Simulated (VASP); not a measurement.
# Ti (P6_3/mmc) in VASP: single point with PBEsol

Aim: the single point of Ti with PBEsol.

All numbers are computed with VASP 6.6.1; they aren't measurements. Logs are shortened: lines on timing, memory, paths and dates and some standing lists are left out, and cuts for length are marked.

## 1. The cell of the first run

Symmetry: P6_3/mmc, No. 194, hexagonal system. The conventional cell has a = 2.901 Å, b = 2.901 Å, c = 4.595 Å, α = 90.00°, β = 90.00°, γ = 120.00°. Within 3.7 Å of Ti (site symmetry -6m2) lie 12 Ti at 2.84 to 2.90 Å.

## 2. Single point, PBEsol

The input, INCAR:

```
ALGO = Normal ; EDIFF = 1E-6
ENCUT = 500 ; GGA = PS
GGA_COMPAT = F ; ISIF = 2
ISMEAR = -1 ; LASPH = T
LCHARG = F ; LREAL = F
LWAVE = F ; NBANDS = 19
NELM = 120 ; PREC = Accurate
SIGMA = 0.1
```

The input, KPOINTS:

```
k-points
0
Gamma
  8 8 5
```

The input, POSCAR:

```
Ti
1.0
    2.9014095630      0.0000000000      0.0000000000
   -1.4507047815      2.5126943883      0.0000000000
    0.0000000000      0.0000000000      4.5946629942
Ti
2
Direct
    0.3333333333      0.6666666667      0.2500000000
    0.6666666667      0.3333333333      0.7500000000
```

Potentials or basis: VASP PAW PBE potentials, release 64 (Ti_sv).

Command:

```bash
$ cat potpaw_PBE.64/Ti_sv/POTCAR > POTCAR
$ mpirun -np 1 vasp_std > vasp.out
```

OUTCAR:

```text
EDIFF = 1E-6
   ENCUT = 500
   GGA = PS
   ISIF = 2
   ISMEAR = -1
   LASPH = T
   LREAL = F
   NELM = 120
   PREC = Accurate

 ion  position               nearest neighbor table
   1  0.333  0.667  0.250-   2 2.84   2 2.84   2 2.84   2 2.84   2 2.84   2 2.84
   2  0.667  0.333  0.750-   1 2.84   1 2.84   1 2.84   1 2.84   1 2.84   1 2.84

  LATTYP: Found a hexagonal cell.
 ALAT       =     2.9014095630
 C/A-ratio  =     1.5835968327

  Lattice vectors:

 A1 = (   2.9014095630,   0.0000000000,   0.0000000000)
 A2 = (  -1.4507047815,   2.5126943883,   0.0000000000)
 A3 = (   0.0000000000,   0.0000000000,   4.5946629942)

Analysis of symmetry for initial positions (statically):
=====================================================================
 Subroutine PRICEL returns:
 Original cell was already a primitive cell.

 Routine SETGRP: Setting up the symmetry group for a
 hexagonal supercell.

 Subroutine GETGRP returns: Found 24 space group operations
 (whereof 12 operations were pure point group operations)
 out of a pool of 24 trial point group operations.

The static configuration has the point symmetry D_3d.
 The point group associated with its full space group is D_6h.

Analysis of symmetry for dynamics (positions and initial velocities):
=====================================================================
 Subroutine PRICEL returns:
 Original cell was already a primitive cell.

 Routine SETGRP: Setting up the symmetry group for a
 hexagonal supercell.

 Subroutine GETGRP returns: Found 24 space group operations
 (whereof 12 operations were pure point group operations)
 out of a pool of 24 trial point group operations.

The dynamic configuration has the point symmetry D_3d.
 The point group associated with its full space group is D_6h.

 Subroutine INISYM returns: Found 24 space group operations
 (whereof 12 operations are pure point group operations),
 and found     1 'primitive' translations

----------------------------------------------------------------------------------------

                                     Primitive cell

  volume of cell :      33.4967

  direct lattice vectors                    reciprocal lattice vectors
     2.901409563  0.000000000  0.000000000     0.344660062  0.198989580  0.000000000
    -1.450704782  2.512694388  0.000000000     0.000000000  0.397979159  0.000000000
     0.000000000  0.000000000  4.594662994     0.000000000  0.000000000  0.217643819

  length of vectors
     2.901409563  2.901409563  4.594662994     0.397979159  0.397979159  0.217643819

  position of ions in fractional coordinates (direct lattice)
     0.333333333  0.666666667  0.250000000
     0.666666667  0.333333333  0.750000000

  ion indices of the primitive-cell ions
   primitive index   ion index
                 1           1
                 2           2

----------------------------------------------------------------------------------------

 KPOINTS: k-points

Automatic generation of k-mesh.
 Grid dimensions read from file:
 generate k-points for:    8    8    5

 Generating k-lattice:

  Cartesian coordinates                     Fractional coordinates (reciprocal lattice)
     0.043082508  0.024873697  0.000000000     0.125000000 -0.000000000  0.000000000
     0.000000000  0.049747395  0.000000000     0.000000000  0.125000000  0.000000000
     0.000000000  0.000000000  0.043528764     0.000000000  0.000000000  0.200000000

  Length of vectors
     0.049747395  0.049747395  0.043528764

  Shift w.r.t. Gamma in fractional coordinates (k-lattice)
     0.000000000  0.000000000  0.000000000

 Subroutine IBZKPT returns following result:
 ===========================================

 Found     30 irreducible k-points:

 Following reciprocal coordinates:
            Coordinates               Weight
  0.000000  0.000000  0.000000      1.000000
  0.125000 -0.000000  0.000000      6.000000
  0.250000 -0.000000  0.000000      6.000000
  0.375000  0.000000  0.000000      6.000000
  0.500000 -0.000000  0.000000      3.000000
  0.125000  0.125000  0.000000      6.000000
[... 16 lines left out ...]
  0.250000 -0.000000  0.400000     12.000000
  0.375000  0.000000  0.400000     12.000000
 [... further k-points ...]
   k-points           NKPTS =     30   k-points in BZ     NKDIM =     30   number of bands    NBANDS=     19
   number of dos      NEDOS =    301   number of ions     NIONS =      2
   total plane-waves  NPLWV =  20736
   dimension x,y,z NGX =    24 NGY =   24 NGZ =   36
   dimension x,y,z NGXF=    48 NGYF=   48 NGZF=   72
   ions per type =               2
   NGX,Y,Z   is equivalent  to a cutoff of  13.75, 13.75, 13.03 a.u.
   NGXF,Y,Z  is equivalent  to a cutoff of  27.50, 27.50, 26.05 a.u.
 SYSTEM =  unknown system
   PREC   = accura    normal or accurate (medium, high low for compatibility)
   ISTART =      0    job   : 0-new  1-cont  2-samecut
   ICHARG =      2    charge: 1-file 2-atom 10-const
   ISPIN  =      1    spin polarized calculation?
   LNONCOLLINEAR =      F non collinear calculations
   LSORBIT =      F    spin-orbit coupling
   LASPH  =      T    aspherical Exc in radial PAW
   ENCUT  =  500.0 eV  36.75 Ry    6.06 a.u.   5.29  5.29  8.38*2*pi/ulx,y,z
   NELM   =    120;   NELMIN=  2; NELMDL= -5     # of ELM steps
   EDIFF  = 0.1E-05   stopping-criterion for ELM
   LREAL  =      F    real-space projection
[... 7 lines left out ...]
   TEBEG  =    0.0;   TEEND  =   0.0 temperature during run
   PSTRESS=    0.0 pullay stress
   NELECT =      24.0000    total number of electrons
   NUPDOWN=      -1.0000    fix difference up-down
   EMIN   =  10.00;   EMAX   =-10.00  energy-range for DOS
   EFERMI =   0.00;   METHOD = LEGACY
   ISMEAR =    -1;   SIGMA  =   0.10  broadening in eV -4-tet -1-fermi 0-gaus
   EFERMI_NEDOS =   21; number of points for ismear=-14 and -15
   IALGO  =     38    algorithm
   IMIX   =      4    mixing-type and parameters
     AMIX     =   0.40;   BMIX     =  1.00
     AMIX_MAG =   1.60;   BMIX_MAG =  1.00
  volume/ion in A,a.u.               =      16.75       113.02
  Fermi-wavevector in a.u.,A,eV,Ry     =   1.464911  2.768280 29.197600  2.145963
  Thomas-Fermi vector in A             =   2.580830
   LORBIT       =      0    0 simple, 1 ext, 2 COOP (PROOUT), +10 PAW based schemes
   GGA     = PS    functional components
   LHFCALC =     F    Hartree Fock is set to
   AEXX    =    0.0000 exact exchange contribution
   IVDW    =     0    specifies the selected vdW correction
   LEPSILON=     F    determine dielectric tensor
   LRPA    =     F    only Hartree local field effects (RPA)
 non-spin polarized calculation
  energy-cutoff  :      500.00
  volume of cell :       33.50
 maximum number of plane-waves:       868
 NGX is ok and might be reduce to    24

 number of electron      23.9999999 magnetization

 Free energy of the ion-electron system (eV)
  ---------------------------------------------------
  ext. energy  EPLUGINS =         0.00000000
  ---------------------------------------------------
  free energy    TOTEN  =       -16.71334954 eV

  energy without entropy =      -16.64059735  energy(sigma->0) =      -16.67697344

 E-fermi :   8.5742     XC(G=0): -11.8098

 val. band max:        8.5630273037   @ k =   0.3750   0.2500   0.4000
 cond. band min:       8.5940391258   @ k =   0.0000   0.0000   0.4000
 fundamental gap:      0.0310118221
 Fermi energy:         8.5742054749

 k-point     1 :       0.0000    0.0000    0.0000
  band No.  band energies     occupation
      1     -47.9657      2.00000
      2     -47.8039      2.00000
      3     -24.6997      2.00000
      4     -23.9753      2.00000
      5     -23.9753      2.00000
      6     -23.8909      2.00000
[... 11 lines left out ...]
     18      10.2830      0.00000
     19      11.9032      0.00000

 k-point     2 :       0.1250   -0.0000    0.0000
  band No.  band energies     occupation
      1     -47.9480      2.00000
      2     -47.7971      2.00000
      3     -24.6611      2.00000
      4     -24.0535      2.00000
      5     -24.0011      2.00000
      6     -23.9419      2.00000
[... 11 lines left out ...]
     18      10.2040      0.00000
     19      12.0258      0.00000

 k-point     3 :       0.2500   -0.0000    0.0000
  band No.  band energies     occupation
      1     -47.9030      2.00000
      2     -47.7825      2.00000
      3     -24.5578      2.00000
      4     -24.2444      2.00000
      5     -24.1281      2.00000
      6     -24.0598      2.00000
[... 11 lines left out ...]
     18      10.9566      0.00000
     19      12.2124      0.00000

 k-point     4 :       0.3750    0.0000    0.0000
  band No.  band energies     occupation
      1     -47.8522      2.00000
      2     -47.7734      2.00000
      3     -24.4371      2.00000
      4     -24.4264      2.00000
      5     -24.3044      2.00000
      6     -24.1154      2.00000
[... 11 lines left out ...]
     18      11.8594      0.00000
     19      12.3211      0.00000

 k-point     5 :       0.5000   -0.0000    0.0000
  band No.  band energies     occupation
      1     -47.8266      2.00000
      2     -47.7741      2.00000
      3     -24.5170      2.00000
      4     -24.3752      2.00000
      5     -24.3494      2.00000
      6     -24.1379      2.00000
[... 11 lines left out ...]
     18      12.3571      0.00000
     19      13.1942      0.00000
[... 334 lines left out ...]
      2     -47.8603      2.00000
      3     -24.4282      2.00000
      4     -24.1786      2.00000
      5     -23.9360      2.00000
      6     -23.9360      2.00000
[... 11 lines left out ...]
     18      11.2570      0.00000
     19      11.7416      0.00000

 k-point    22 :       0.1250   -0.0000    0.4000
  band No.  band energies     occupation
      1     -47.8963      2.00000
      2     -47.8497      2.00000
      3     -24.4260      2.00000
      4     -24.2094      2.00000
      5     -23.9955      2.00000
      6     -23.9565      2.00000
[... 11 lines left out ...]
     18      11.3075      0.00000
     19      11.7392      0.00000

 k-point    23 :       0.2500   -0.0000    0.4000
  band No.  band energies     occupation
      1     -47.8617      2.00000
      2     -47.8244      2.00000
      3     -24.4534      2.00000
      4     -24.3304      2.00000
      5     -24.1000      2.00000
      6     -24.0081      2.00000
[... 11 lines left out ...]
     18      11.5383      0.00000
     19      11.7708      0.00000

 k-point    24 :       0.3750    0.0000    0.4000
  band No.  band energies     occupation
      1     -47.8251      2.00000
      2     -47.8007      2.00000
      3     -24.5481      2.00000
      4     -24.4853      2.00000
      5     -24.1292      2.00000
      6     -24.0518      2.00000
[... 11 lines left out ...]
     18      11.9606      0.00000
     19      12.0412      0.00000

 [... further k-points ...]

------------------------ aborting loop because EDIFF is reached ----------------------------------------

  FORCE on cell =-STRESS in cart. coord.  units (eV):
  Direction    XX          YY          ZZ          XY          YZ          ZX
  --------------------------------------------------------------------------------------
  -------------------------------------------------------------------------------------
  Total       -0.0624439     -0.0624439     -0.0693231      0.0000000     -0.0000000      0.0000000
  in kB       -2.9867474     -2.9867474     -3.3157826      0.0000000     -0.0000000      0.0000000
  external PRESSURE =      -3.0964258 kB  Pullay stress =       0.0000000 kB

 VOLUME and BASIS-vectors are now :
 -----------------------------------------------------------------------------
  energy-cutoff  :      500.00
  volume of cell :       33.50
      direct lattice vectors                 reciprocal lattice vectors
     2.901409563  0.000000000  0.000000000     0.344660062  0.198989580  0.000000000
    -1.450704782  2.512694388  0.000000000     0.000000000  0.397979159  0.000000000
     0.000000000  0.000000000  4.594662994     0.000000000  0.000000000  0.217643819

 POSITION                                       TOTAL-FORCE (eV/Angst)
 -----------------------------------------------------------------------------------
     -0.00000      1.67513      1.14867        -0.000000      0.000000      0.000000
      1.45070      0.83756      3.44600         0.000000     -0.000000      0.000000
 -----------------------------------------------------------------------------------
    total drift:                               -0.000000      0.000000     -0.000000

  FREE ENERGIE OF THE ION-ELECTRON SYSTEM (eV)
  ---------------------------------------------------
  free  energy   TOTEN  =       -16.7133495394 eV

  energy  without entropy=      -16.6405973480  energy(sigma->0) =      -16.67697344
```

It took 11 s on 1 thread of Intel Xeon 8481C, shared host; peak memory 0.15 GiB.

Results:

- Free energy: -16.7133 eV
- Pressure: -0.3 GPa
- Band gap on the k mesh: zero (bands 12 and 13 overlap by 0.99 eV)

Levels at points of the mesh, in eV from the Fermi level:
| k point | band 9 | band 10 | band 11 | band 12 | band 13 | band 14 | band 15 | band 16 |
| --- | --- | --- | --- | --- | --- | --- | --- | --- |
| (0.00, 0.00, 0.00) | -6.27 | -2.76 | 0.82 | 0.82 | 0.91 | 0.95 | 1.34 | 1.34 |
| (0.50, 0.00, 0.00) | -2.38 | -2.25 | -1.92 | -0.56 | 0.50 | 0.68 | 1.26 | 3.54 |

Caveat: the PAW data sets were made with another functional, which shifts forces and pressure a little.

The gap in the log of VASP goes by the Fermi energy; the results here count the filled bands.